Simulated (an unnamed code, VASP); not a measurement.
## Sb2Mo in VASP and in the unnamed code

INCAR

```
SYSTEM = Sb2Mo
ALGO = Normal
EDIFF = 1E-6
EDIFFG = -0.04
ENCUT = 600
GGA = PE
IBRION = 2
ISIF = 3
ISMEAR = 0
LASPH = .TRUE.
LCHARG = .FALSE.
LREAL = .FALSE.
LWAVE = .FALSE.
NELM = 100
NSW = 90
PREC = Accurate
SIGMA = 0.1
```

The input KPOINTS:

```
k-points
0
G
  4 4 4
  0 0 0
```

POSCAR

```
Sb2Mo
1.0
    5.4195962829      0.0000000000      0.0000000000
    0.0000000000      5.4195962829      0.0000000000
    0.0000000000      0.0000000000      5.4195962829
Sb Mo
4 2
Direct
    0.2500000000      0.2500000000      0.2500000000
    0.2500000000      0.7500000000      0.7500000000
    0.7500000000      0.7500000000      0.2500000000
    0.7500000000      0.2500000000      0.7500000000
    0.0000000000      0.0000000000      0.0000000000
    0.5000000000      0.5000000000      0.5000000000
```

Input for the unnamed code:

```yaml
crystal:
  lattice:
    - [5.4195962829, 0.0, 0.0]
    - [0.0, 5.4195962829, 0.0]
    - [0.0, 0.0, 5.4195962829]
  atoms:
    - { symbol: Sb, position: [0.25, 0.25, 0.25] }
    - { symbol: Sb, position: [0.25, 0.75, 0.75] }
    - { symbol: Sb, position: [0.75, 0.75, 0.25] }
    - { symbol: Sb, position: [0.75, 0.25, 0.75] }
    - { symbol: Mo, position: [0.0, 0.0, 0.0] }
    - { symbol: Mo, position: [0.5, 0.5, 0.5] }
basis:
  ecutwfc: 420
kpoints:
  mp_grid: { grid: [4, 4, 4] }
hamiltonian:
  xc: pbe
scf:
  occupations: { method: gaussian, width: 0.1 }
  lower_state_search: "off"
output:
  forces: true
  stress: true
  eigenvalues: true
relax:
  adjacent_minimum: "off"
  f_tol: 0.04
  max_steps: 70
  cell: { stress_tol: 0.4 }
```

Alike in both runs: task relaxation of cell and atoms; functional PBE; k mesh 4 × 4 × 4; occupations gaussian, width 0.1 eV; no spin polarisation.

```csv
,VASP,unnamed code
version,VASP 6.6.1,unnamed code
potentials or method,"VASP PAW PBE potentials, release 64 (Sb, Mo_sv), cutoff 600 eV","scalar-relativistic, plane waves, PAW"
valence electrons in the cell,48,88
```

The unnamed code gave:

```
gap on the k mesh at the Fermi level, each at its own relaxed structure (eV) : none
relaxed volume (Å³/atom)                                                     : 34.17
relaxed cell length with the largest relative difference (Å)                 : 5.897
```

Problem. Estimate VASP's values.

Solution. gap on the k mesh at the Fermi level, each at its own relaxed structure (eV): none; relaxed volume (Å³/atom): 34.00; relaxed cell length with the largest relative difference (Å): 5.887.

A gap of «none» marks a metal or a gap that the smearing closes. VASP's potentials hold 48 valence electrons a cell and the unnamed code's 88, so a difference there can come from the potentials and not from the codes.

Spin-orbit coupling is off throughout. Noted on VASP's run: the volume moved by over 15 %.
